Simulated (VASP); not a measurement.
# Dy2BiP3 (P6/mmm) in VASP: single point with PBE

Aim: the single point of Dy2BiP3 with PBE.

All numbers are computed with VASP 6.6.1; they aren't measurements. Logs are shortened: lines on timing, memory, paths and dates and some standing lists are left out, and cuts for length are marked.

## 1. The cell of the first run

The structure is hexagonal, space group P6/mmm (No. 191). The conventional cell has a = 4.844 Å, b = 4.844 Å, c = 7.606 Å, α = 90.00°, β = 90.00°, γ = 120.00°. Dy (site symmetry 6mm) has 1 P at 1.63 Å and 1 Bi at 2.17 Å within 2.2 Å. Bi (site symmetry 6/mmm) has 2 Dy at 2.17 Å and 6 P at 2.80 Å within 2.9 Å. P (site symmetry -6m2) has 3 P at 2.80 Å and 3 Bi at 2.80 Å and 6 Dy at 3.54 Å within 3.7 Å. Within 2.2 Å of P (site symmetry 6/mmm) lie 2 Dy at 1.63 Å.

The cell was generated, and may not be a known phase.

## 2. Single point, PBE

Input file INCAR:

```
SYSTEM = Dy2BiP3
ALGO = All
EDIFF = 1E-6
ENCUT = 690
GGA = PE
GGA_COMPAT = .FALSE.
ISEARCH = 1
ISIF = 2
ISMEAR = 0
KPAR = 4
LASPH = .TRUE.
LCHARG = .FALSE.
LMAXMIX = 6
LREAL = .FALSE.
LWAVE = .FALSE.
NBANDS = 44
NELM = 300
PREC = Accurate
SIGMA = 0.1
```

Input file KPOINTS:

```
k-points
0
G
  6 6 2
  0 0 0
```

Input file POSCAR:

```
Dy2BiP3
1.0
    4.8439502300      0.0000000000      0.0000000000
   -2.4219751200      4.1949839600      0.0000000000
    0.0000000000      0.0000000000      7.6064360300
Dy Bi P
2 1 3
Direct
    0.0000000000      0.0000000000      0.7141348100
    0.0000000000      0.0000000000      0.2858651900
    0.0000000000      0.0000000000      0.0000000000
    0.3333333300      0.6666666700      0.0000000000
    0.6666666700      0.3333333300      0.0000000000
    0.0000000000      0.0000000000      0.5000000000
```

Potentials or basis: VASP PAW PBE potentials, release 64 (Dy, Bi_d, P).

Launch:

```console
$ cat potpaw_PBE.64/Dy/POTCAR potpaw_PBE.64/Bi_d/POTCAR potpaw_PBE.64/P/POTCAR > POTCAR
$ mpirun -np 4 vasp_std > vasp.out
```

OUTCAR:

```text
SYSTEM = Dy2BiP3
   EDIFF = 1E-6
   ENCUT = 690
   GGA = PE
   ISIF = 2
   ISMEAR = 0
   LASPH = .TRUE.
   LREAL = .FALSE.
   NELM = 300
   PREC = Accurate

 ion  position               nearest neighbor table
   1  0.000  0.000  0.714-   6 1.63   3 2.17   2 3.26
   2  0.000  0.000  0.286-   6 1.63   3 2.17   1 3.26
   3  0.000  0.000  0.000-   1 2.17   2 2.17   4 2.80   5 2.80   5 2.80   4 2.80   5 2.80   4 2.80

   4  0.333  0.667  0.000-   5 2.80   3 2.80   5 2.80   3 2.80   3 2.80   5 2.80
   5  0.667  0.333  0.000-   4 2.80   3 2.80   4 2.80   3 2.80   3 2.80   4 2.80
   6  0.000  0.000  0.500-   1 1.63   2 1.63

 -----------------------------------------------------------------------------
|                                                                             |
|           W    W    AA    RRRRR   N    N  II  N    N   GGGG   !!!           |
|           W    W   A  A   R    R  NN   N  II  NN   N  G    G  !!!           |
|           W    W  A    A  R    R  N N  N  II  N N  N  G       !!!           |
|           W WW W  AAAAAA  RRRRR   N  N N  II  N  N N  G  GGG   !            |
|           WW  WW  A    A  R   R   N   NN  II  N   NN  G    G                |
|           W    W  A    A  R    R  N    N  II  N    N   GGGG   !!!           |
|                                                                             |
|     The distance between some ions is very small. Please check the          |
|     nearest-neighbor list in the OUTCAR file.                               |
|     I HOPE YOU KNOW WHAT YOU ARE DOING!                                     |
|                                                                             |
 -----------------------------------------------------------------------------

  LATTYP: Found a hexagonal cell.
 ALAT       =     4.8439502300
 C/A-ratio  =     1.5702960742

  Lattice vectors:

 A1 = (   4.8439502300,   0.0000000000,   0.0000000000)
 A2 = (  -2.4219751200,   4.1949839600,   0.0000000000)
 A3 = (   0.0000000000,   0.0000000000,   7.6064360300)

Analysis of symmetry for initial positions (statically):
=====================================================================
 Subroutine PRICEL returns:
 Original cell was already a primitive cell.

 Routine SETGRP: Setting up the symmetry group for a
 hexagonal supercell.

 Subroutine GETGRP returns: Found 24 space group operations
 (whereof 24 operations were pure point group operations)
 out of a pool of 24 trial point group operations.

The static configuration has the point symmetry D_6h.

Analysis of symmetry for dynamics (positions and initial velocities):
[... 117 lines left out ...]
   TEBEG  =    0.0;   TEEND  =   0.0 temperature during run
   PSTRESS=    0.0 pullay stress
   NELECT =      70.0000    total number of electrons
   NUPDOWN=      -1.0000    fix difference up-down
   EMIN   =  10.00;   EMAX   =-10.00  energy-range for DOS
   EFERMI =   0.00;   METHOD = LEGACY
   ISMEAR =     0;   SIGMA  =   0.10  broadening in eV -4-tet -1-fermi 0-gaus
   EFERMI_NEDOS =   21; number of points for ismear=-14 and -15
   IALGO  =     58    algorithm
   IMIX   =      4    mixing-type and parameters
     AMIX     =   0.40;   BMIX     =  1.00
     AMIX_MAG =   1.60;   BMIX_MAG =  1.00
  volume/ion in A,a.u.               =      25.76       173.84
  Fermi-wavevector in a.u.,A,eV,Ry     =   1.257198  2.375760 21.504655  1.580548
  Thomas-Fermi vector in A             =   2.390869
   LORBIT       =      0    0 simple, 1 ext, 2 COOP (PROOUT), +10 PAW based schemes
   GGA     = PE    functional components
   LHFCALC =     F    Hartree Fock is set to
   AEXX    =    0.0000 exact exchange contribution
   IVDW    =     0    specifies the selected vdW correction
   LEPSILON=     F    determine dielectric tensor
   LRPA    =     F    only Hartree local field effects (RPA)
 non-spin polarized calculation
 Gauss-broadening in eV      SIGMA  =   0.10
  energy-cutoff  :      690.00
  volume of cell :      154.57
 maximum number of plane-waves:      6396
 NGX is ok and might be reduce to    42

 number of electron      69.9999994 magnetization

 Free energy of the ion-electron system (eV)
  ---------------------------------------------------
  ext. energy  EPLUGINS =         0.00000000
  ---------------------------------------------------
  free energy    TOTEN  =         2.84411028 eV

  energy without entropy =        3.08758104  energy(sigma->0) =        2.96584566

 E-fermi :   4.4804     XC(G=0):  -9.2266

 val. band max:        4.4797228932   @ k =   0.1667   0.1667   0.0000
 cond. band min:       4.4842469695   @ k =   0.3333   0.0000   0.0000
 fundamental gap:      0.0045240762
 Fermi energy:         4.4804338680

 k-point     1 :       0.0000    0.0000    0.0000
  band No.  band energies     occupation
      1     -41.4817      2.00000
      2     -41.2982      2.00000
      3     -23.1922      2.00000
      4     -20.2833      2.00000
      5     -20.0035      2.00000
      6     -20.0035      2.00000
[... 647 lines left out ...]
     43       7.1999      0.00000
     44       7.4179      0.00000

------------------------ aborting loop because EDIFF is reached ----------------------------------------

  FORCE on cell =-STRESS in cart. coord.  units (eV):
  Direction    XX          YY          ZZ          XY          YZ          ZX
  --------------------------------------------------------------------------------------
  -------------------------------------------------------------------------------------
  Total        4.0117927      4.0117927    186.0243803     -0.0000000      0.0000000      0.0000000
  in kB       41.5851118     41.5851119   1928.2762610     -0.0000000      0.0000000      0.0000000
  external PRESSURE =     670.4821616 kB  Pullay stress =       0.0000000 kB

 VOLUME and BASIS-vectors are now :
 -----------------------------------------------------------------------------
  energy-cutoff  :      690.00
  volume of cell :      154.57
      direct lattice vectors                 reciprocal lattice vectors
     4.843950230  0.000000000  0.000000000     0.206443079  0.119189967  0.000000000
    -2.421975120  4.194983960  0.000000000     0.000000000  0.238379934  0.000000000
     0.000000000  0.000000000  7.606436030     0.000000000  0.000000000  0.131467615

 POSITION                                       TOTAL-FORCE (eV/Angst)
 -----------------------------------------------------------------------------------
      0.00000      0.00000      5.43202         0.000000      0.000000     18.542298
      0.00000      0.00000      2.17442         0.000000      0.000000    -18.542298
      0.00000      0.00000      0.00000         0.000000      0.000000      0.000000
     -0.00000      2.79666      0.00000        -0.000000      0.000000      0.000000
      2.42198      1.39833      0.00000         0.000000     -0.000000     -0.000000
      0.00000      0.00000      3.80322         0.000000      0.000000      0.000000
 -----------------------------------------------------------------------------------
    total drift:                               -0.000000      0.000000      0.000000

  FREE ENERGIE OF THE ION-ELECTRON SYSTEM (eV)
  ---------------------------------------------------
  free  energy   TOTEN  =         2.8441102844 eV

  energy  without entropy=        3.0875465790  energy(sigma->0) =        2.96582843
```

Wall time 14 min (4 MPI ranks of Intel Xeon Platinum 8259CL at 2.50GHz (Skylake/Cascade Lake), shared host); peak memory 0.56 GiB.

What came out:

- Free energy: 2.8441 eV
- Pressure: 67.0 GPa
- Largest force: 18.542 eV/Å
- Band gap on the k mesh: zero (bands 35 and 36 overlap by 0.10 eV)

Forces on the atoms (eV/Å):
```
Dy    0.000   0.000  18.542
Dy    0.000   0.000 -18.542
Bi    0.000   0.000   0.000
P     0.000   0.000   0.000
P     0.000   0.000   0.000
P     0.000   0.000   0.000
```

Stress tensor (GPa, compression positive):
```
  4.16   0.00   0.00
  0.00   4.16   0.00
  0.00   0.00 192.83
```

Caveat: the k points lie up to 0.41 Å⁻¹ apart; atoms lie so close that the PAW spheres overlap strongly, which falsifies energies and pressures; spin-orbit coupling is left out, which moves the levels of the heavy elements; semilocal functionals describe open f shells poorly, which spoils levels, moments and volumes; forces of over 1 eV/Å act on the atoms, so gaps and moduli don't describe the material at rest. Spin polarisation is off, so any magnetic state and its effect on volume and gap are missing.
